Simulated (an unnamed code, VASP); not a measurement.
**Ge5P in VASP and in the unnamed code**

```xyz
6
Lattice="3.3561 0.0000 0.0000 -1.6780 2.9064 0.0000 0.0000 0.0000 15.9184" Properties=species:S:1:pos:R:3 pbc="T T T"
Ge    1.6780    0.9688   13.5843
Ge    0.0000    0.0000   10.7617
Ge    1.6780    0.9688    7.9592
Ge    0.0000    0.0000    5.1567
Ge    1.6780    0.9688    2.3341
P     0.0000    0.0000    0.0000
```

Change from the starting cell: species swapped into the Ca5Mg type (P-6m2, No. 187).

Alike in both runs: task relaxation of cell and atoms; functional PBE; k mesh 6 × 6 × 1; occupations gaussian, width 0.1 eV; no spin polarisation.

```csv
,VASP,unnamed code
version,VASP 6.6.1,unnamed code
potentials or method,"VASP PAW PBE potentials, release 64 (Ge_d, P), cutoff 600 eV","scalar-relativistic, plane waves, PAW"
valence electrons in the cell,75,75
```

The unnamed code gave:

- gap on the k mesh at the Fermi level, each at its own relaxed structure (eV): none
- relaxed volume (Å³/atom): 18.61
- relaxed cell length with the largest relative difference (Å): 12.516

Task: What did VASP give for the same quantities?

Result: gap on the k mesh at the Fermi level, each at its own relaxed structure (eV): none; relaxed volume (Å³/atom): 18.61; relaxed cell length with the largest relative difference (Å): 12.523.

A gap of «none» marks a metal or a gap that the smearing closes.

The k mesh is coarse, so the values compare programs but aren't converged. Noted on VASP's run: the volume moved by over 15 %.

Time and hardware:

- unnamed code: 82 s of wall time on 1 thread of an Intel Xeon at 2.5 GHz (Skylake/Cascade Lake), started by `dft run input.yaml --threads 1 --pin off --max-ram 2560MiB --backend cpu --events-out ev --progress --plain --runs-dir out`.

Each time is that of a single run on a host shared with other jobs, which can slow it. The unnamed code's time covers its whole relaxation, of 11 steps. The unnamed code was a development build.
